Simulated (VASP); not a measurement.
# Sr2VWO6 (Fm-3m) in VASP: single point with PBE+U

Aim: the single point of Sr2VWO6 with PBE+U.

Program: VASP 6.6.1. These are calculated values, not measurements. Logs are shortened: lines on timing, memory, paths and dates and some standing lists are left out, and cuts for length are marked.

## Step 1: The cell of the first run

The structure is cubic, space group Fm-3m (No. 225). The conventional cell has a = 7.923 Å, b = 7.923 Å, c = 7.923 Å, α = 90.00°, β = 90.00°, γ = 90.00°. Within 2.6 Å of W (site symmetry m-3m) lie 6 O at 1.98 Å. Sr (site symmetry -43m) has 12 O at 2.80 Å and 4 W at 3.43 Å and 4 V at 3.43 Å within 3.7 Å. Within 2.6 Å of O (site symmetry 4mm) lie 1 W at 1.98 Å and 1 V at 1.98 Å. Within 2.6 Å of V (site symmetry m-3m) lie 6 O at 1.98 Å.

## Step 2: Single point, PBE+U

The input, INCAR:

```
SYSTEM = Sr2VWO6
PREC     = Accurate       ! precision mode
ENCUT    = 520            ! plane-wave cutoff, eV
EDIFF    = 1E-6           ! SCF threshold, eV
ISMEAR   = 1              ! smearing method
SIGMA    = 0.0366         ! smearing width, eV
LREAL    = .False.        ! projectors in reciprocal space
LASPH    = .True.         ! aspherical terms in the spheres
NELM     = 150            ! most SCF steps
ALGO     = Normal         ! electronic algorithm
ISIF     = 2              ! what is computed and relaxed
LWAVE    = .False.        ! write WAVECAR
LCHARG   = .False.        ! write CHGCAR
LMAXMIX  = 4              ! l up to which the mixer works
LDAU     = .True.         ! DFT+U
LDAUTYPE = 2            
LDAUL    = 2 -1 -1 2      ! shell
LDAUU    = 3.09 0 0 4.37  ! U, eV
LDAUJ    = 0 0 0 0      
LDAUPRINT= 1            
GGA      = PE             ! functional
NBANDS   = 52             ! bands
```

The input, KPOINTS:

```
Automatic mesh
0
Gamma
  6 6 6
  0 0 0
```

The input, POSCAR:

```
Sr2VWO6
1.0
    0.0000000000      3.9616310000      3.9616310000
    3.9616310000      0.0000000000      3.9616310000
    3.9616310000      3.9616310000      0.0000000000
W Sr O V
1 2 6 1
Direct
    0.0000000000      0.0000000000      0.0000000000
    0.2500000000      0.2500000000      0.2500000000
    0.7500000000      0.7500000000      0.7500000000
    0.7500000000      0.2500000000      0.2500000000
    0.2500000000      0.7500000000      0.2500000000
    0.2500000000      0.7500000000      0.7500000000
    0.7500000000      0.2500000000      0.7500000000
    0.2500000000      0.2500000000      0.7500000000
    0.7500000000      0.7500000000      0.2500000000
    0.5000000000      0.5000000000      0.5000000000
```

Potentials or basis: VASP PAW PBE potentials, release 64 (W_sv, Sr_sv, O, V_sv).

On the command line:

```sh
cat potpaw_PBE.64/W_sv/POTCAR potpaw_PBE.64/Sr_sv/POTCAR potpaw_PBE.64/O/POTCAR potpaw_PBE.64/V_sv/POTCAR > POTCAR
mpirun -np 1 vasp_std > vasp.out
```

OUTCAR:

```text
SYSTEM = Sr2VWO6
   PREC = Accurate
   ENCUT = 520
   EDIFF = 1E-6
   ISMEAR = 1
   LREAL = .False.
   LASPH = .True.
   NELM = 150
   ISIF = 2
   GGA = PE

 ion  position               nearest neighbor table
   1  0.000  0.000  0.000-   4 1.98   5 1.98   6 1.98   7 1.98   8 1.98   9 1.98   3 3.43   3 3.43
                             2 3.43   3 3.43   3 3.43   2 3.43   2 3.43   2 3.43
   2  0.250  0.250  0.250-   4 2.80   5 2.80   8 2.80   6 2.80   7 2.80   8 2.80   5 2.80   6 2.80
                             9 2.80   4 2.80   7 2.80   9 2.80   1 3.43  10 3.43   1 3.43  10 3.43
   3  0.750  0.750  0.750-   6 2.80   7 2.80   9 2.80   4 2.80   5 2.80   9 2.80   4 2.80   7 2.80
                             8 2.80   5 2.80   6 2.80   8 2.80   1 3.43  10 3.43  10 3.43   1 3.43
   4  0.750  0.250  0.250-   1 1.98  10 1.98   2 2.80   3 2.80   3 2.80   2 2.80
   5  0.250  0.750  0.250-   1 1.98  10 1.98   2 2.80   3 2.80   2 2.80   3 2.80
   6  0.250  0.750  0.750-   1 1.98  10 1.98   3 2.80   2 2.80   2 2.80   3 2.80
   7  0.750  0.250  0.750-   1 1.98  10 1.98   3 2.80   2 2.80   3 2.80   2 2.80
   8  0.250  0.250  0.750-   1 1.98  10 1.98   2 2.80   2 2.80   3 2.80   3 2.80
   9  0.750  0.750  0.250-   1 1.98  10 1.98   3 2.80   3 2.80   2 2.80   2 2.80
  10  0.500  0.500  0.500-   4 1.98   5 1.98   6 1.98   7 1.98   8 1.98   9 1.98   2 3.43   2 3.43
                             2 3.43   3 3.43   2 3.43   3 3.43   3 3.43   3 3.43

  LATTYP: Found a face centered cubic cell.
 ALAT       =     7.9232620000

  Lattice vectors:

 A1 = (   0.0000000000,   3.9616310000,   3.9616310000)
 A2 = (   3.9616310000,   0.0000000000,   3.9616310000)
 A3 = (   3.9616310000,   3.9616310000,   0.0000000000)

Analysis of symmetry for initial positions (statically):
=====================================================================
 Subroutine PRICEL returns:
 Original cell was already a primitive cell.

 Routine SETGRP: Setting up the symmetry group for a
 face centered cubic supercell.

 Subroutine GETGRP returns: Found 48 space group operations
 (whereof 48 operations were pure point group operations)
 out of a pool of 48 trial point group operations.

The static configuration has the point symmetry O_h .

Analysis of symmetry for dynamics (positions and initial velocities):
=====================================================================
 Subroutine PRICEL returns:
 Original cell was already a primitive cell.
[... 216 lines left out ...]
  o =  0.2101  v =  0.0000  0.0000  0.0000  0.0000  0.0000  0.0000  0.0000 -0.9984  0.0000 -0.0565      0.0000  0.0000  0.0000  0.0000  0.0000  0.0000  0.0000  0.0000  0.0000  0.0000
  o =  0.3453  v =  0.0000  0.0000  0.0000  0.0000  0.0000  0.0000  0.2548 -0.0000 -0.9670 -0.0000      0.0000  0.0000  0.0000  0.0000  0.0000  0.0000  0.0000  0.0000  0.0000  0.0000
  o =  0.3453  v =  0.0000  0.2548 -0.0000 -0.9670 -0.0000  0.0000  0.0000  0.0000  0.0000  0.0000      0.0000  0.0000  0.0000  0.0000  0.0000  0.0000  0.0000  0.0000  0.0000  0.0000
  o =  0.3453  v =  0.0000  0.9670  0.0000  0.2548 -0.0000  0.0000  0.0000  0.0000  0.0000  0.0000      0.0000  0.0000  0.0000  0.0000  0.0000  0.0000  0.0000  0.0000  0.0000  0.0000
  o =  0.3453  v =  0.0000  0.0000  0.0000  0.0000  0.0000  0.0000  0.9670  0.0000  0.2548 -0.0000      0.0000  0.0000  0.0000  0.0000  0.0000  0.0000  0.0000  0.0000  0.0000  0.0000
  o =  0.3453  v =  0.0000  0.0000  0.0000  0.0000  0.0000  1.0000  0.0000  0.0000  0.0000  0.0000      0.0000  0.0000  0.0000  0.0000  0.0000  0.0000  0.0000  0.0000  0.0000  0.0000
  o =  0.3453  v =  1.0000  0.0000  0.0000  0.0000  0.0000  0.0000  0.0000  0.0000  0.0000  0.0000      0.0000  0.0000  0.0000  0.0000  0.0000  0.0000  0.0000  0.0000  0.0000  0.0000

 number of electron      83.0000049 magnetization

 Free energy of the ion-electron system (eV)
  ---------------------------------------------------
  ext. energy  EPLUGINS =         0.00000000
  ---------------------------------------------------
  free energy    TOTEN  =       -73.14918576 eV

  energy without entropy =      -73.14722233  energy(sigma->0) =      -73.14853128

 E-fermi :   7.0500     XC(G=0): -11.2811

 val. band max:        6.9677413442   @ k =   0.3333   0.1667   0.0000
 cond. band min:       7.0556286582   @ k =  -0.3333   0.3333   0.1667
 fundamental gap:      0.0878873140
 Fermi energy:         7.0500371316

 k-point     1 :       0.0000    0.0000    0.0000
  band No.  band energies     occupation
      1     -69.7894      2.00000
      2     -59.2386      2.00000
      3     -34.0184      2.00000
      4     -34.0184      2.00000
      5     -34.0184      2.00000
      6     -33.0830      2.00000
[... 869 lines left out ...]
     51      11.7453      0.00000
     52      11.8318      0.00000

------------------------ aborting loop because EDIFF is reached ----------------------------------------

  FORCE on cell =-STRESS in cart. coord.  units (eV):
  Direction    XX          YY          ZZ          XY          YZ          ZX
  --------------------------------------------------------------------------------------
  -------------------------------------------------------------------------------------
  Total        0.9319652      0.9319652      0.9319652     -0.0000000      0.0000000     -0.0000000
  in kB       12.0076554     12.0076554     12.0076554     -0.0000000      0.0000000     -0.0000000
  external PRESSURE =      12.0076554 kB  Pullay stress =       0.0000000 kB

 VOLUME and BASIS-vectors are now :
 -----------------------------------------------------------------------------
  energy-cutoff  :      520.00
  volume of cell :      124.35
      direct lattice vectors                 reciprocal lattice vectors
     0.000000000  3.961631000  3.961631000    -0.126210644  0.126210644  0.126210644
     3.961631000  0.000000000  3.961631000     0.126210644 -0.126210644  0.126210644
     3.961631000  3.961631000  0.000000000     0.126210644  0.126210644 -0.126210644

 POSITION                                       TOTAL-FORCE (eV/Angst)
 -----------------------------------------------------------------------------------
      0.00000      0.00000      0.00000         0.000000      0.000000      0.000000
      1.98082      1.98082      1.98082         0.000000     -0.000000      0.000000
      5.94245      5.94245      5.94245         0.000000      0.000000      0.000000
      1.98082      3.96163      3.96163        -0.096714      0.000000      0.000000
      3.96163      1.98082      3.96163         0.000000     -0.096714      0.000000
      5.94245      3.96163      3.96163         0.096714      0.000000      0.000000
      3.96163      5.94245      3.96163         0.000000      0.096714      0.000000
      3.96163      3.96163      1.98082         0.000000      0.000000     -0.096714
      3.96163      3.96163      5.94245         0.000000      0.000000      0.096714
      3.96163      3.96163      3.96163         0.000000      0.000000     -0.000000
 -----------------------------------------------------------------------------------
    total drift:                               -0.000000      0.000000      0.000000

  FREE ENERGIE OF THE ION-ELECTRON SYSTEM (eV)
  ---------------------------------------------------
  free  energy   TOTEN  =       -73.1491857595 eV

  energy  without entropy=      -73.1472223278  energy(sigma->0) =      -73.14853128
```

OSZICAR:

```text
N       E                     dE             d eps       ncg     rms          rms(c)
DAV:   1     0.871895622628E+03    0.87190E+03   -0.44907E+04  1672   0.165E+03
DAV:   2    -0.180131947839E+02   -0.88991E+03   -0.86429E+03  1960   0.473E+02
DAV:   3    -0.872502221826E+02   -0.69237E+02   -0.68394E+02  2012   0.135E+02
DAV:   4    -0.903072394129E+02   -0.30570E+01   -0.30411E+01  2504   0.223E+01
DAV:   5    -0.904041914682E+02   -0.96952E-01   -0.96663E-01  2400   0.353E+00    0.525E+01
DAV:   6    -0.810027491042E+02    0.94014E+01   -0.18091E+02  2140   0.578E+01    0.348E+01
DAV:   7    -0.762544246483E+02    0.47483E+01   -0.64883E+01  2100   0.646E+01    0.234E+01
DAV:   8    -0.735219415275E+02    0.27325E+01   -0.27892E+01  1900   0.174E+01    0.123E+01
DAV:   9    -0.731307547373E+02    0.39119E+00   -0.24358E+00  1980   0.882E+00    0.228E+00
DAV:  10    -0.731429245658E+02   -0.12170E-01   -0.21069E-01  2372   0.239E+00    0.165E+00
DAV:  11    -0.731483017602E+02   -0.53772E-02   -0.17990E-02  2112   0.661E-01    0.516E-01
DAV:  12    -0.731489999138E+02   -0.69815E-03   -0.26595E-03  2100   0.252E-01    0.830E-02
DAV:  13    -0.731491581901E+02   -0.15828E-03   -0.46235E-04  2136   0.908E-02    0.478E-02
DAV:  14    -0.731491876447E+02   -0.29455E-04   -0.12137E-04  2172   0.532E-02    0.202E-02
DAV:  15    -0.731491880830E+02   -0.43824E-06   -0.66983E-05  1948   0.315E-02    0.222E-02
DAV:  16    -0.731491862936E+02    0.17894E-05   -0.31480E-05  1836   0.194E-02    0.679E-03
DAV:  17    -0.731491857595E+02    0.53408E-06   -0.76147E-06  1332   0.900E-03
   1 F= -.73149186E+02 E0= -.73148531E+02  d E =-.196343E-02
```

Run time: 2.3 min. Hardware: 1 thread of Intel Xeon Platinum 8375C at 2.90GHz (Ice Lake), shared host; peak memory 0.32 GiB.

Results:

* Free energy: -73.1492 eV
* Pressure: 1.2 GPa
* Band gap on the k mesh: zero (an odd number of electrons rules out a gap without spin polarisation)

Levels at points of the mesh, in eV from the Fermi level:
| k point | band 38 | band 39 | band 40 | band 41 | band 42 | band 43 | band 44 | band 45 |
| --- | --- | --- | --- | --- | --- | --- | --- | --- |
| (0.00, 0.00, 0.00) | -3.22 | -3.22 | -3.22 | -1.28 | -1.28 | -1.28 | 1.73 | 1.73 |
| (0.50, 0.00, 0.00) | -4.09 | -3.86 | -3.77 | 0.23 | 0.28 | 0.28 | 0.60 | 0.68 |
| (0.50, 0.50, 0.00) | -4.06 | -4.06 | -3.30 | -1.09 | 0.60 | 0.60 | 1.27 | 1.27 |

Eigenvalues of the final occupation matrices:
| site | spin | trace | eigenvalues |
| --- | --- | --- | --- |
| site 1 d | 1 | 1.56 | 0.31 0.31 0.31 0.32 0.32 |
| site 1 d | 2 | 1.56 | 0.31 0.31 0.31 0.32 0.32 |
| site 10 d | 1 | 1.46 | 0.21 0.21 0.35 0.35 0.35 |
| site 10 d | 2 | 1.46 | 0.21 0.21 0.35 0.35 0.35 |

Caveat: spin-orbit coupling is left out, which moves the levels of the heavy elements; an odd number of electrons without spin polarisation forces a metal; a magnetic or distorted state may lie lower; the run has no spin polarisation; U without spin polarisation on a metal has little footing.
